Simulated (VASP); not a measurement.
# F (C2/c) in VASP: a series of runs, part 2 of 2

VASP 6.6.1. Earlier steps stand in the parts before.

### Step 3. Single point, PBE+D3(BJ) (atoms shifted along a free coordinate)

Contents of INCAR:

```
SYSTEM = F
ALGO = Normal
EDIFF = 1E-6
ENCUT = 520
GGA = PE
ISIF = 2
ISMEAR = 0
IVDW = 12
LASPH = .TRUE.
LCHARG = .FALSE.
LREAL = .FALSE.
LWAVE = .FALSE.
NBANDS = 22
NELM = 60
PREC = Accurate
SIGMA = 0.05
```

Contents of KPOINTS:

```
k-points
0
G
  8 8 4
  0 0 0
```

Contents of POSCAR:

```
F
1.0
    2.9439803403     -1.8711787315      0.3106868837
    2.9439803403      1.8711787315      0.3106868837
   -0.8733179571      0.0000000000      7.0481604674
F
4
Direct
    0.9138648456      0.5855481450      0.0689225333
    0.4144518550      0.0861351544      0.4310774667
    0.0861351544      0.4144518550      0.9310774667
    0.5855481450      0.9138648456      0.5689225333
```

Potentials or basis: VASP PAW PBE potentials, release 64 (F).

Run with:

```
$ cat potpaw_PBE.64/F/POTCAR > POTCAR
$ mpirun -np 1 vasp_std > vasp.out
```

It took 75 s on 1 thread of Intel Xeon 6975P-C (Granite Rapids), shared host; peak memory 0.24 GiB.

The run converged. Its results:

```yaml
Free_energy: -3.4158 eV
Pressure: 32.3 GPa
Largest_force: 20.830 eV/Å
Band_gap_on_the_k_mesh: 6.75 eV (least direct gap 6.80 eV)
Dispersion_energy_per_atom: -0.022 eV
```

Forces on the atoms (eV/Å):
```
F    -2.201  11.419  17.281
F     2.201  11.419 -17.281
F     2.201 -11.419 -17.281
F    -2.201 -11.419  17.281
```

Stress tensor (GPa, compression positive):
```
 0.26  0.00 -8.71
 0.00 29.12  0.00
-8.71  0.00 67.48
```

Levels at points of the mesh, in eV from the valence-band top:
| k point | band 12 | band 13 | band 14 | band 15 | band 16 | band 17 |
| --- | --- | --- | --- | --- | --- | --- |
| (0.00, 0.00, 0.00) | -0.17 | -0.05 | -0.04 | 6.82 | 7.21 | 8.38 |
| (0.50, 0.00, 0.00) | -0.13 | -0.02 | -0.01 | 7.76 | 7.76 | 11.02 |
| (0.50, 0.50, 0.00) | -0.25 | -0.16 | -0.03 | 7.70 | 8.30 | 10.55 |
| (0.00, 0.00, 0.50) | -0.20 | -0.04 | -0.04 | 6.90 | 6.90 | 9.11 |
| (0.50, 0.00, 0.50) | -0.13 | -0.01 | 0.00 | 7.74 | 7.76 | 11.33 |
| (0.50, 0.50, 0.50) | -0.21 | -0.15 | -0.15 | 7.94 | 7.94 | 11.18 |

Caveat: the cell differs from its parent crystal (atoms shifted along a free coordinate); the standard files for N, O and F lose accuracy on very short bonds; the stress differs along the axes, from 0 to 67 GPa; forces of over 1 eV/Å act on the atoms, so gaps and moduli don't describe the material at rest.

### Step 4. Single point, PBE+D3(BJ) (atoms shifted along a free coordinate)

Contents of INCAR:

```
PREC     = Accurate       # precision mode
ENCUT    = 520            # plane-wave cutoff, eV
EDIFF    = 1E-6           # SCF threshold, eV
ISMEAR   = 0              # smearing method
SIGMA    = 0.05           # smearing width, eV
LREAL    = False          # projectors in reciprocal space
LASPH    = True           # aspherical terms in the spheres
NELM     = 100            # most SCF steps
ALGO     = Normal         # electronic algorithm
ISIF     = 2              # what is computed and relaxed
LWAVE    = False          # write WAVECAR
LCHARG   = False          # write CHGCAR
GGA      = PE             # functional
IVDW     = 12             # dispersion correction
NBANDS   = 22             # bands
```

Contents of KPOINTS:

```
Automatic mesh
0
Gamma
  8 8 4
```

Contents of POSCAR:

```
F
1.0
    2.9439803403     -1.8711787315      0.3106868837
    2.9439803403      1.8711787315      0.3106868837
   -0.8733179571      0.0000000000      7.0481604674
F
4
Direct
    0.9138648456      0.5855481450      0.0772625910
    0.4144518550      0.0861351544      0.4227374090
    0.0861351544      0.4144518550      0.9227374090
    0.5855481450      0.9138648456      0.5772625910
```

Run with:

```
$ cat potpaw_PBE.64/F/POTCAR > POTCAR
$ mpirun -np 1 vasp_std > vasp.out
```

Run time: 56 s. Hardware: 1 thread of Intel Xeon 6975P-C (Granite Rapids), shared host; peak memory 0.24 GiB.

The run converged. Its results:

```
Free energy                : -6.2682 eV
Pressure                   : 14.3 GPa
Largest force              : 8.719 eV/Å
Band gap on the k mesh     : 5.16 eV
Dispersion energy per atom : -0.022 eV
```

Forces on the atoms (eV/Å):
```
F   -0.948  4.396  7.470
F    0.948  4.396 -7.470
F    0.948 -4.396 -7.470
F   -0.948 -4.396  7.470
```

Stress tensor (GPa, compression positive):
```
-0.21  0.00 -4.21
 0.00 10.83  0.00
-4.21  0.00 32.39
```

Levels at points of the mesh, in eV from the valence-band top:
```
           k point  band 11  band 12  band 13  band 14  band 15  band 16  band 17  band 18
(0.00, 0.00, 0.00)    -0.21    -0.12    -0.03     0.00     5.16     6.01     7.91    10.54
(0.50, 0.00, 0.00)    -0.14    -0.13    -0.02    -0.01     5.67     5.68    11.65    11.66
(0.50, 0.50, 0.00)    -0.28    -0.25    -0.11    -0.03     5.52     5.96    11.49    12.65
(0.00, 0.00, 0.50)    -0.17    -0.17    -0.02    -0.02     5.49     5.49     8.93     8.93
(0.50, 0.00, 0.50)    -0.14    -0.12    -0.01     0.00     5.67     5.67    12.13    12.17
(0.50, 0.50, 0.50)    -0.18    -0.18    -0.15    -0.15     5.72     5.72    12.06    12.06
```

Caveat: the cell differs from its parent crystal (atoms shifted along a free coordinate); the stress differs along the axes, from -0 to 32 GPa; forces of over 1 eV/Å act on the atoms, so gaps and moduli don't describe the material at rest. A k mesh can miss the band edges.

### Step 5. Single point, PBE+D3(BJ) (atoms shifted along a free coordinate)

Contents of INCAR:

```
SYSTEM = F
PREC     = Accurate       ! precision mode
ENCUT    = 520            ! plane-wave cutoff, eV
EDIFF    = 1E-6           ! SCF threshold, eV
ISMEAR   = 0              ! smearing method
SIGMA    = 0.05           ! smearing width, eV
LREAL    = .FALSE.        ! projectors in reciprocal space
LASPH    = .TRUE.         ! aspherical terms in the spheres
NELM     = 100            ! most SCF steps
ALGO     = Normal         ! electronic algorithm
ISIF     = 2              ! what is computed and relaxed
LWAVE    = .FALSE.        ! write WAVECAR
LCHARG   = .FALSE.        ! write CHGCAR
GGA      = PE             ! functional
IVDW     = 12             ! dispersion correction
NBANDS   = 22             ! bands
```

Contents of KPOINTS:

```
Automatic mesh
0
G
  8 8 4
  0 0 0
```

Contents of POSCAR:

```
F
1.0
    2.9439803403     -1.8711787315      0.3106868837
    2.9439803403      1.8711787315      0.3106868837
   -0.8733179571      0.0000000000      7.0481604674
F
4
Direct
    0.9138648456      0.5855481450      0.1105934036
    0.4144518550      0.0861351544      0.3894065964
    0.0861351544      0.4144518550      0.8894065964
    0.5855481450      0.9138648456      0.6105934036
```

Run with:

```
$ cat potpaw_PBE.64/F/POTCAR > POTCAR
$ mpirun -np 1 vasp_std > vasp.out
```

Run time: 48 s. Hardware: 1 thread of Intel Xeon 6975P-C (Granite Rapids), shared host; peak memory 0.25 GiB.

Results (log left out):

```
Free energy                : -6.0499 eV
Pressure                   : -9.9 GPa
Largest force              : 3.539 eV/Å
Band gap on the k mesh     : 0.78 eV
Dispersion energy per atom : -0.026 eV
```

Forces on the atoms (eV/Å):
```
F    0.411 -1.364 -3.240
F   -0.411 -1.364  3.240
F   -0.411  1.364  3.240
F    0.411  1.364 -3.240
```

Stress tensor (GPa, compression positive):
```
 -1.02   0.00   2.86
  0.00  -5.41   0.00
  2.86   0.00 -23.30
```

Levels at points of the mesh, in eV from the valence-band top:
```
           k point  band 11  band 12  band 13  band 14  band 15  band 16  band 17  band 18
(0.00, 0.00, 0.00)    -0.40    -0.09    -0.01     0.00     0.78     1.36     9.51    12.12
(0.50, 0.00, 0.00)    -0.38    -0.38    -0.13    -0.12     1.19     1.19    13.40    13.40
(0.50, 0.50, 0.00)    -0.50    -0.48    -0.06    -0.03     0.88     1.33    13.55    14.40
(0.00, 0.00, 0.50)    -0.22    -0.22    -0.05    -0.05     1.08     1.08    10.33    10.33
(0.50, 0.00, 0.50)    -0.26    -0.25    -0.10    -0.09     1.13     1.13    13.91    13.98
(0.50, 0.50, 0.50)    -0.26    -0.26    -0.25    -0.25     1.11     1.11    14.01    14.01
```

Caveat: the cell differs from its parent crystal (atoms shifted along a free coordinate); the stress differs along the axes, from -23 to -1 GPa; forces of over 1 eV/Å act on the atoms, so gaps and moduli don't describe the material at rest.

### Step 6. Single point, PBE+D3(BJ)

Contents of INCAR:

```
SYSTEM = F
PREC = Accurate
ENCUT = 520
EDIFF = 1E-6
ISMEAR = 0
SIGMA = 0.05
LREAL = .FALSE.
LASPH = .TRUE.
NELM = 80
ALGO = Normal
ISIF = 2
LWAVE = .FALSE.
LCHARG = .FALSE.
GGA = PE
IVDW = 12
NBANDS = 22
```

KPOINTS is that of step 5.

Contents of POSCAR:

```
F
1.0
    2.9439803403     -1.8711787315      0.3106868837
    2.9439803403      1.8711787315      0.3106868837
   -0.8733179571      0.0000000000      7.0481604674
F
4
Direct
    0.9138648456      0.5855481450      0.0939279973
    0.4144518550      0.0861351544      0.4060720027
    0.0861351544      0.4144518550      0.9060720027
    0.5855481450      0.9138648456      0.5939279973
```

Potentials or basis: VASP PAW PBE potentials, release 64 (F).

Run with:

```
$ cat potpaw_PBE.64/F/POTCAR > POTCAR
$ mpirun -np 1 vasp_std > vasp.out
```

Run time: 70 s. Hardware: 1 thread of Intel Xeon 6975P-C (Granite Rapids), shared host; peak memory 0.25 GiB.

The run converged. Its results:

```yaml
Free_energy: -7.3285 eV
Pressure: -3.8 GPa
Largest_force: 1.510 eV/Å
Band_gap_on_the_k_mesh: 2.37 eV
Dispersion_energy_per_atom: -0.023 eV
```

Forces on the atoms (eV/Å):
```
F    0.172 -0.664 -1.345
F   -0.172 -0.664  1.345
F   -0.172  0.664  1.345
F    0.172  0.664 -1.345
```

Stress tensor (GPa, compression positive):
```
-0.76  0.00  0.96
 0.00 -2.49  0.00
 0.96  0.00 -8.23
```

Levels at points of the mesh, in eV from the valence-band top:
```
           k point  band 11  band 12  band 13  band 14  band 15  band 16  band 17  band 18
(0.00, 0.00, 0.00)    -0.26    -0.05    -0.04     0.00     2.37     2.96     8.90    11.50
(0.50, 0.00, 0.00)    -0.21    -0.20    -0.07    -0.06     2.73     2.73    12.73    12.73
(0.50, 0.50, 0.00)    -0.38    -0.32    -0.06    -0.05     2.52     2.92    12.78    13.70
(0.00, 0.00, 0.50)    -0.17    -0.17    -0.02    -0.02     2.65     2.65     9.72     9.72
(0.50, 0.00, 0.50)    -0.19    -0.17    -0.05    -0.04     2.71     2.71    13.27    13.28
(0.50, 0.50, 0.50)    -0.21    -0.21    -0.20    -0.20     2.72     2.72    13.29    13.29
```

Caveat: the stress differs along the axes, from -8 to -1 GPa; forces of over 1 eV/Å act on the atoms, so gaps and moduli don't describe the material at rest.

### Step 7. Overview

```tsv
cell	gap on the mesh (eV)	pressure (GPa)	largest force (eV/Å)
as given, atomic positions A	1.45	-7.9	3.17
as given, atomic positions B	6.75	32.3	20.83
as given, atomic positions C	5.16	14.3	8.72
as given, atomic positions D	0.78	-9.9	3.54
as given, atomic positions E	2.37	-3.8	1.51
```

Alike in all rows: task single point; level PBE+D3(BJ); potentials or basis VASP PAW PBE potentials, release 64 (F); no spin polarisation; k mesh 8 × 8 × 4; cutoff (eV) 520; smearing gaussian 0.05 eV.

Caveats: forces of over 1 eV/Å act on the atoms, so gaps and moduli don't describe the material at rest; the stress differs along the axes, from -18 to -1 GPa (at least some runs); the standard files for N, O and F lose accuracy on very short bonds (at least some runs); the stress differs along the axes, from 0 to 67 GPa (at least some runs); the stress differs along the axes, from -0 to 32 GPa (at least some runs); the stress differs along the axes, from -23 to -1 GPa (at least some runs); the stress differs along the axes, from -8 to -1 GPa (at least some runs).

Absolute energies hang on the potentials; compare differences alone.
